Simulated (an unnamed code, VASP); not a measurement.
CaSe in VASP and in the unnamed code

File INCAR:

```
SYSTEM = CaSe
PREC = Accurate
ENCUT = 520
EDIFF = 1E-7
ISMEAR = -1
SIGMA = 0.05
LREAL = .FALSE.
LASPH = .TRUE.
NELM = 100
ALGO = Normal
ISIF = 2
LWAVE = .FALSE.
LCHARG = .FALSE.
GGA = PE
NBANDS = 15
```

KPOINTS

```
Automatic mesh
0
G
  7 7 7
  0 0 0
```

Contents of POSCAR:

```
CaSe
1.0
    0.0000000000      3.3000000000      3.3000000000
    3.3000000000      0.0000000000      3.3000000000
    3.3000000000      3.3000000000      0.0000000000
Se Ca
1 1
Direct
    0.2494720000      0.2496050000      0.2493780000
    0.0015890000     -0.0022610000      0.0023790000
```

input.yaml

```yaml
crystal:
  lattice:
    - [0.0, 3.3, 3.3]
    - [3.3, 0.0, 3.3]
    - [3.3, 3.3, 0.0]
  atoms:
    - { symbol: Se, position: [0.249472, 0.249605, 0.249378] }
    - { symbol: Ca, position: [0.001589, -0.002261, 0.002379] }
kpoints:
  mp_grid: { grid: [7, 7, 7] }
  band_path:
    path:
      - [0.0, 0.0, 0.0]
      - [0.5, 0.0, 0.5]
      - [0.5, 0.25, 0.75]
      - [0.375, 0.375, 0.75]
      - [0.0, 0.0, 0.0]
      - [0.5, 0.5, 0.5]
      - [0.625, 0.25, 0.625]
      - [0.5, 0.25, 0.75]
    npoints: 12
scf:
  occupations: { method: fermi_dirac, width: 0.05 }
hamiltonian:
  xc: pbe
  pseudopotentials: { kind: all_electron, lapw: { basis_error: 0.001 } }
output:
  forces: true
  stress: true
  eigenvalues: true
```

Change from the starting cell: atoms moved at random, drawn with an rms of 0.02 Å.

Alike in both runs: functional PBE; k mesh 7 × 7 × 7; occupations fermi-dirac, width 0.05 eV; no spin polarisation.

|  | VASP | unnamed code |
| --- | --- | --- |
| version | VASP 6.6.1 | unnamed code |
| potentials or method | VASP PAW PBE potentials, release 64 (Se, Ca_sv), cutoff 520 eV | all-electron LAPW, scalar-relativistic |
| task | single point | band structure |

|  | VASP | unnamed code | unnamed code less VASP |
| --- | --- | --- | --- |
| gap on the k mesh at the Fermi level (eV) | 3.14 | 3.14 | +0.001 |
| least direct gap on the mesh (eV) | 3.22 | 3.22 | 0.000 |
| pressure (GPa) | -0.1 | -0.2 | -0.10 |
| traceless stress, the component that is largest in VASP (GPa) | 0.19 | 0.19 | -0.004 |
| rms of the force components (eV/Å) | 0.038 | 0.037 | -0.0005 |

Atom by atom the forces differ by 0.000 eV/Å (rms over components). The unnamed code ran all-electron here, and VASP with PAW potentials.

How long it took:

|  | VASP | unnamed code |
| --- | --- | --- |
| wall time | not given | 81 s |
| run on | 1 core | 1 thread |
| processor | Intel Xeon Platinum 8488C (Sapphire Rapids) | Intel Xeon at 2.7 GHz |
| launch command | `mpirun -np 1 vasp_std > vasp.out` | `dft run input.yaml --threads 1 --pin off --max-ram 3072MiB --backend cpu --events-out ev --progress --plain --runs-dir out` |

Each run was timed once on a host shared with other jobs, which can slow it. A time includes anything else that the run computed. The unnamed code was a development build. These times show the scale of the cost.
